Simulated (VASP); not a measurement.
# Si7C8 (P1) in VASP: single point with HSE06

Aim: the single point of Si7C8 with HSE06.

Everything below comes from runs of VASP 6.6.1. Logs are shortened: lines on timing, memory, paths and dates and some standing lists are left out, and cuts for length are marked.

## (1) The cell of the first run

The typed cell holds 15 atoms: a = 8.720 Å, b = 4.360 Å, c = 4.360 Å, α = 90.00°, β = 90.00°, γ = 90.00°.

## (2) Single point, HSE06

POSCAR reads:

```
Si7C8
1.0
    8.7200000000      0.0000000000      0.0000000000
    0.0000000000      4.3600000000      0.0000000000
    0.0000000000      0.0000000000      4.3600000000
Si C
7 8
Direct
    0.0018800000      0.0006360000      0.0069320000
    0.9968220000      0.4922230000      0.5112180000
    0.2546090000      0.0071650000      0.4952880000
    0.2490830000      0.5006130000      0.0022560000
    0.4984210000      0.0022250000      0.0043520000
    0.7495250000      0.9987770000      0.5020580000
    0.7545800000      0.5061460000      0.0179920000
    0.1274870000      0.2460880000      0.2502870000
    0.1238310000      0.7553760000      0.7541320000
    0.3736150000      0.2424540000      0.7558810000
    0.3749770000      0.7610710000      0.2484530000
    0.6253190000      0.2509690000      0.2440550000
    0.6238480000      0.7546320000      0.7529940000
    0.8784920000      0.2490050000      0.7438480000
    0.8665120000      0.7346220000      0.2409940000
```

INCAR.step1 reads:

```
PREC = Accurate ; ENCUT = 520
EDIFF = 1E-5 ; ISMEAR = -1
SIGMA = 0.01 ; LREAL = False
LASPH = True ; NELM = 120
ALGO = Normal ; ISIF = 2
LWAVE = True ; LCHARG = False
GGA = PE ; NBANDS = 43
GGA_COMPAT = False
```

INCAR.step2 reads:

```
PREC = Accurate ; ENCUT = 520
EDIFF = 1E-6 ; ISMEAR = -1
SIGMA = 0.01 ; LREAL = False
LASPH = True ; NELM = 120
ALGO = Normal ; ISIF = 2
LWAVE = False ; LCHARG = False
GGA = PE ; LHFCALC = True
HFSCREEN = 0.2079 ; PRECFOCK = Fast
ISTART = 1 ; NBANDS = 43
GGA_COMPAT = False
```

KPOINTS reads:

```
Automatic mesh
0
Gamma
  1 1 1
```

Potentials or basis: VASP PAW PBE potentials, release 64 (Si, C).

Launch:

```sh
$ cat potpaw_PBE.64/Si/POTCAR potpaw_PBE.64/C/POTCAR > POTCAR
$ cp INCAR.step1 INCAR
$ mpirun -np 1 vasp_gam > vasp.out
$ cp INCAR.step2 INCAR
$ mpirun -np 1 vasp_gam > vasp.out
```

OUTCAR:

```text
PREC = Accurate
   ENCUT = 520
   EDIFF = 1E-6
   ISMEAR = -1
   LREAL = False
   LASPH = True
   NELM = 120
   ISIF = 2
   GGA = PE
   LHFCALC = True
   HFSCREEN = 0.2079
   PRECFOCK = Fast
   ISTART = 1

 ion  position               nearest neighbor table
   1  0.002  0.001  0.007-   8 1.86   9 1.87  14 1.91  15 1.94   2 3.04   7 3.05   3 3.06   4 3.07
                             4 3.07   2 3.07   6 3.08   7 3.08   2 3.10   6 3.11   2 3.12   3 3.14
   2  0.997  0.492  0.511-  14 1.79   9 1.91   8 1.93  15 1.95   7 3.01   1 3.04   6 3.05   7 3.06
                             4 3.07   1 3.07   6 3.09   3 3.09   1 3.10   1 3.12   4 3.12
   3  0.255  0.007  0.495-  11 1.85  10 1.85   8 1.86   9 1.94   5 3.02   4 3.04   1 3.06   5 3.07
                             4 3.08   4 3.08   2 3.09   4 3.13   1 3.14
   4  0.249  0.501  0.002-   8 1.88   9 1.90  10 1.90  11 1.91   3 3.04   1 3.07   1 3.07   2 3.07
                             5 3.07   3 3.08   5 3.08   3 3.08   2 3.12   3 3.13
   5  0.498  0.002  0.004-  11 1.84  10 1.86  12 1.87  13 1.89   3 3.02   3 3.07   4 3.07   6 3.08
                             4 3.08   6 3.10   7 3.11   7 3.13
   6  0.750  0.999  0.502-  13 1.88  14 1.89  12 1.91  15 1.91   7 3.01   2 3.05   7 3.06   1 3.08
                             5 3.08   2 3.09   5 3.10   7 3.11   1 3.11
   7  0.755  0.506  0.018-  15 1.70  12 1.87  13 1.95  14 1.96   6 3.01   2 3.01   1 3.05   2 3.06
                             6 3.06   1 3.08   5 3.11   6 3.11   5 3.13
   8  0.127  0.246  0.250-   3 1.86   1 1.86   4 1.88   2 1.93
   9  0.124  0.755  0.754-   1 1.87   4 1.90   2 1.91   3 1.94
  10  0.374  0.242  0.756-   3 1.85   5 1.86   4 1.90
  11  0.375  0.761  0.248-   5 1.84   3 1.85   4 1.91
  12  0.625  0.251  0.244-   7 1.87   5 1.87   6 1.91
  13  0.624  0.755  0.753-   6 1.88   5 1.89   7 1.95
  14  0.878  0.249  0.744-   2 1.79   6 1.89   1 1.91   7 1.96
  15  0.867  0.735  0.241-   7 1.70   6 1.91   1 1.94   2 1.95

  LATTYP: Found a simple tetragonal cell.
 ALAT       =     4.3600000000
 C/A-ratio  =     2.0000000000

  Lattice vectors:

 A1 = (   0.0000000000,   4.3600000000,   0.0000000000)
 A2 = (   0.0000000000,   0.0000000000,   4.3600000000)
 A3 = (   8.7200000000,   0.0000000000,   0.0000000000)

Analysis of symmetry for initial positions (statically):
=====================================================================
 Subroutine PRICEL returns:
 Original cell was already a primitive cell.

 Routine SETGRP: Setting up the symmetry group for a
 simple tetragonal supercell.

 Subroutine GETGRP returns: Found  1 space group operations
 (whereof  1 operations were pure point group operations)
 out of a pool of 16 trial point group operations.

The static configuration has the point symmetry C_1 .

Analysis of symmetry for dynamics (positions and initial velocities):
=====================================================================
 Subroutine PRICEL returns:
 Original cell was already a primitive cell.

 Routine SETGRP: Setting up the symmetry group for a
 simple tetragonal supercell.

 Subroutine GETGRP returns: Found  1 space group operations
 (whereof  1 operations were pure point group operations)
 out of a pool of 16 trial point group operations.

The dynamic configuration has the point symmetry C_1 .

 Subroutine INISYM returns: Found  1 space group operations
 (whereof  1 operations are pure point group operations),
 and found     1 'primitive' translations

----------------------------------------------------------------------------------------

                                     Primitive cell

  volume of cell :     165.7637

  direct lattice vectors                    reciprocal lattice vectors
     8.720000000  0.000000000  0.000000000     0.114678899  0.000000000  0.000000000
     0.000000000  4.360000000  0.000000000     0.000000000  0.229357798  0.000000000
     0.000000000  0.000000000  4.360000000     0.000000000  0.000000000  0.229357798

  length of vectors
     8.720000000  4.360000000  4.360000000     0.114678899  0.229357798  0.229357798

  position of ions in fractional coordinates (direct lattice)
     0.001880000  0.000636000  0.006932000
     0.996822000  0.492223000  0.511218000
     0.254609000  0.007165000  0.495288000
     0.249083000  0.500613000  0.002256000
     0.498421000  0.002225000  0.004352000
     0.749525000  0.998777000  0.502058000
     0.754580000  0.506146000  0.017992000
     0.127487000  0.246088000  0.250287000
     0.123831000  0.755376000  0.754132000
     0.373615000  0.242454000  0.755881000
     0.374977000  0.761071000  0.248453000
     0.625319000  0.250969000  0.244055000
     0.623848000  0.754632000  0.752994000
     0.878492000  0.249005000  0.743848000
     0.866512000  0.734622000  0.240994000

  ion indices of the primitive-cell ions
   primitive index   ion index
                 1           1
                 2           2
                 3           3
                 4           4
                 5           5
                 6           6
                 7           7
                 8           8
                 9           9
                10          10
                11          11
                12          12
                13          13
                14          14
                15          15

----------------------------------------------------------------------------------------

 KPOINTS: Automatic mesh

Automatic generation of k-mesh.
 Grid dimensions read from file:
 generate k-points for:    1    1    1

 Generating k-lattice:

  Cartesian coordinates                     Fractional coordinates (reciprocal lattice)
     0.114678899  0.000000000  0.000000000     1.000000000  0.000000000  0.000000000
     0.000000000  0.229357798  0.000000000     0.000000000  1.000000000  0.000000000
     0.000000000  0.000000000  0.229357798     0.000000000  0.000000000  1.000000000

  Length of vectors
     0.114678899  0.229357798  0.229357798

  Shift w.r.t. Gamma in fractional coordinates (k-lattice)
     0.000000000  0.000000000  0.000000000

 Subroutine IBZKPT returns following result:
 ===========================================

 Found      1 irreducible k-points:

 Following reciprocal coordinates:
            Coordinates               Weight
  0.000000  0.000000  0.000000      1.000000
   k-points           NKPTS =      1   k-points in BZ     NKDIM =      1   number of bands    NBANDS=     43
   number of dos      NEDOS =    301   number of ions     NIONS =     15
   total plane-waves  NPLWV =  71680
   dimension x,y,z NGX =    70 NGY =   32 NGZ =   32
   dimension x,y,z NGXF=   140 NGYF=   64 NGZF=   64
   ions per type =               7   8
   NGX,Y,Z   is equivalent  to a cutoff of  13.35, 12.20, 12.20 a.u.
   NGXF,Y,Z  is equivalent  to a cutoff of  26.69, 24.40, 24.40 a.u.
 SYSTEM =  unknown system
   PREC   = accura    normal or accurate (medium, high low for compatibility)
   ISTART =      1    job   : 0-new  1-cont  2-samecut
   ICHARG =      0    charge: 1-file 2-atom 10-const
   ISPIN  =      1    spin polarized calculation?
   LNONCOLLINEAR =      F non collinear calculations
   LSORBIT =      F    spin-orbit coupling
   LASPH  =      T    aspherical Exc in radial PAW
   ENCUT  =  520.0 eV  38.22 Ry    6.18 a.u.  16.21  8.11  8.11*2*pi/ulx,y,z
   NELM   =    120;   NELMIN=  2; NELMDL=  0     # of ELM steps
   EDIFF  = 0.1E-05   stopping-criterion for ELM
   LREAL  =      F    real-space projection
   EDIFFG = 0.1E-04   stopping-criterion for IOM
   NSW    =      0    number of steps for IOM
   IBRION =     -1    ionic relax: 0-MD 1-quasi-New 2-CG
   NFREE  =      0    steps in history (QN), initial steepest desc. (CG)
   ISIF   =      2    stress and relaxation
   ISYM   =      3    0-nonsym 1-usesym 2-fastsym
   POTIM  = 0.5000    time-step for ionic-motion
   TEBEG  =    0.0;   TEEND  =   0.0 temperature during run
   PSTRESS=    0.0 pullay stress
   NELECT =      60.0000    total number of electrons
   NUPDOWN=      -1.0000    fix difference up-down
   EMIN   =  10.00;   EMAX   =-10.00  energy-range for DOS
   EFERMI =   0.00;   METHOD = LEGACY
   ISMEAR =    -1;   SIGMA  =   0.01  broadening in eV -4-tet -1-fermi 0-gaus
   EFERMI_NEDOS =   21; number of points for ismear=-14 and -15
   IALGO  =     38    algorithm
   IMIX   =      1    mixing-type and parameters
     AMIX     =   0.40;   BMIX     =  1.00
     AMIX_MAG =   1.60;   BMIX_MAG =  1.00
  volume/ion in A,a.u.               =      11.05        74.58
  Fermi-wavevector in a.u.,A,eV,Ry     =   1.166708  2.204758 18.520346  1.361207
  Thomas-Fermi vector in A             =   2.303217
   LORBIT       =      0    0 simple, 1 ext, 2 COOP (PROOUT), +10 PAW based schemes
   GGA     = PE    functional components
   LHFCALC =     T    Hartree Fock is set to
   PRECFOCK=fast      Normal, Fast or Accurate (Low or Medium for compatibility)
   ENCUT4O =  -1.0   cutoff for four orbital integrals eV
   NKREDX  =     1    reduce k-point grid by
   NKREDY  =     1    reduce k-point grid by
   NKREDZ  =     1    reduce k-point grid by
   AEXX    =    0.2500 exact exchange contribution
   HFSCREEN=    0.2079 screening length (either q_TF or 0.3 A-1)
   HFSCREENC=   0.2079 screening length for correlation (either q_TF or 0.3 A-1)
   ENCUTFOCK=  -1.0 apply spherical cutoff to Coloumb kernel
   IVDW    =     0    specifies the selected vdW correction
   LEPSILON=     F    determine dielectric tensor
   LRPA    =     F    only Hartree local field effects (RPA)
 non-spin polarized calculation
  energy-cutoff  :      520.00
  volume of cell :      165.76
 maximum number of plane-waves:      2223
 NGX is ok and might be reduce to    70

 number of electron      59.9999999 magnetization

 Free energy of the ion-electron system (eV)
  ---------------------------------------------------
  ext. energy  EPLUGINS =         0.00000000
  ---------------------------------------------------
  free energy    TOTEN  =      -119.87055344 eV

  energy without entropy =     -119.87055344  energy(sigma->0) =     -119.87055344

 E-fermi :   7.4117     XC(G=0):  -9.0070

 val. band max:        7.1050559511   @ k =   0.0000   0.0000   0.0000
 cond. band min:       8.3090347985   @ k =   0.0000   0.0000   0.0000
 fundamental gap:      1.2039788474
 Fermi energy:         7.4116852030

 k-point     1 :       0.0000    0.0000    0.0000
  band No.  band energies     occupation
      1     -10.4225      2.00000
      2      -8.7992      2.00000
      3      -8.0390      2.00000
      4      -5.4223      2.00000
      5      -5.2907      2.00000
      6      -4.9406      2.00000
      7      -4.4908      2.00000
      8      -4.2550      2.00000
      9      -2.2029      2.00000
     10      -2.1843      2.00000
     11      -1.8549      2.00000
     12      -1.4143      2.00000
     13       1.1215      2.00000
     14       1.1620      2.00000
     15       1.4204      2.00000
     16       1.5436      2.00000
     17       1.6979      2.00000
     18       2.6470      2.00000
     19       2.6700      2.00000
     20       2.7633      2.00000
     21       2.8398      2.00000
     22       3.2300      2.00000
     23       3.3738      2.00000
     24       3.9850      2.00000
     25       4.1585      2.00000
     26       4.2215      2.00000
     27       4.5510      2.00000
     28       5.4123      2.00000
     29       5.5981      2.00000
     30       7.1051      2.00000
     31       8.3090      0.00000
     32       8.3825      0.00000
     33       9.1965      0.00000
     34       9.3813      0.00000
     35       9.4852      0.00000
     36      11.6655      0.00000
     37      12.1961      0.00000
     38      12.2382      0.00000
     39      12.9672      0.00000
     40      13.0720      0.00000
     41      13.4392      0.00000
     42      13.6687      0.00000
 [bands above 42 left out]

------------------------ aborting loop because EDIFF is reached ----------------------------------------

  FORCE on cell =-STRESS in cart. coord.  units (eV):
  Direction    XX          YY          ZZ          XY          YZ          ZX
  --------------------------------------------------------------------------------------
  -------------------------------------------------------------------------------------
  Total      -25.5834417     13.5335085     13.2268367      2.5786372      0.1994697      0.7491117
  in kB     -247.2749302    130.8071607    127.8430459     24.9236340      1.9279597      7.2404855
  external PRESSURE =       3.7917588 kB  Pullay stress =       0.0000000 kB

 VOLUME and BASIS-vectors are now :
 -----------------------------------------------------------------------------
  energy-cutoff  :      520.00
  volume of cell :      165.76
      direct lattice vectors                 reciprocal lattice vectors
     8.720000000  0.000000000  0.000000000     0.114678899  0.000000000  0.000000000
     0.000000000  4.360000000  0.000000000     0.000000000  0.229357798  0.000000000
     0.000000000  0.000000000  4.360000000     0.000000000  0.000000000  0.229357798

 POSITION                                       TOTAL-FORCE (eV/Angst)
 -----------------------------------------------------------------------------------
      0.01639      0.00277      0.03022        -0.535499     -0.307972     -0.744653
      8.69229      2.14609      2.22891         0.801809      0.966314     -1.305577
      2.22019      0.03124      2.15946        -0.165414     -0.651808      0.869218
      2.17200      2.18267      0.00984         0.786467      0.218938     -0.196153
      4.34623      0.00970      0.01897         0.507115     -0.063607     -0.503611
      6.53586      4.35467      2.18897        -0.753713     -0.124880     -0.441711
      6.57994      2.20680      0.07845        -2.686699     -2.092299     -3.429617
      1.11169      1.07294      1.09125        -0.147065      0.536543      0.249570
      1.07981      3.29344      3.28802         0.444491     -0.168363     -0.213737
      3.25792      1.05710      3.29564        -3.033493     -1.089057      1.955135
      3.26980      3.31827      1.08326        -3.249256      0.936578     -1.979811
      5.45278      1.09422      1.06408         3.217372     -2.054400     -1.042626
      5.43995      3.29020      3.28305         3.314343      1.533514      2.155176
      7.66045      1.08566      3.24318        -0.900037     -0.554355      1.996607
      7.55598      3.20295      1.05073         2.399578      2.914852      2.631790
 -----------------------------------------------------------------------------------
    total drift:                               -0.000153      0.000353     -0.000346

  FREE ENERGIE OF THE ION-ELECTRON SYSTEM (eV)
  ---------------------------------------------------
  free  energy   TOTEN  =      -119.8705534404 eV

  energy  without entropy=     -119.8705534404  energy(sigma->0) =     -119.87055344
```

Wall time 72 s (1 thread of Intel Xeon 8481C, shared host); peak memory 0.34 GiB.

What came out:

```yaml
Free_energy: -119.8706 eV
Pressure: 0.4 GPa
Largest_force: 4.833 eV/Å
```

Forces on the atoms (eV/Å):
```
Si  -0.535 -0.308 -0.745
Si   0.802  0.966 -1.306
Si  -0.165 -0.652  0.869
Si   0.786  0.219 -0.196
Si   0.507 -0.064 -0.504
Si  -0.754 -0.125 -0.442
Si  -2.687 -2.092 -3.430
C   -0.147  0.537  0.250
C    0.444 -0.168 -0.214
C   -3.033 -1.089  1.955
C   -3.249  0.937 -1.980
C    3.217 -2.054 -1.043
C    3.314  1.534  2.155
C   -0.900 -0.554  1.997
C    2.400  2.915  2.632
```

Caveat: the k points lie up to 1.44 Å⁻¹ apart, too coarse for converged energies, forces and pressures; the PAW data sets were made with another functional, which shifts forces and pressure a little.
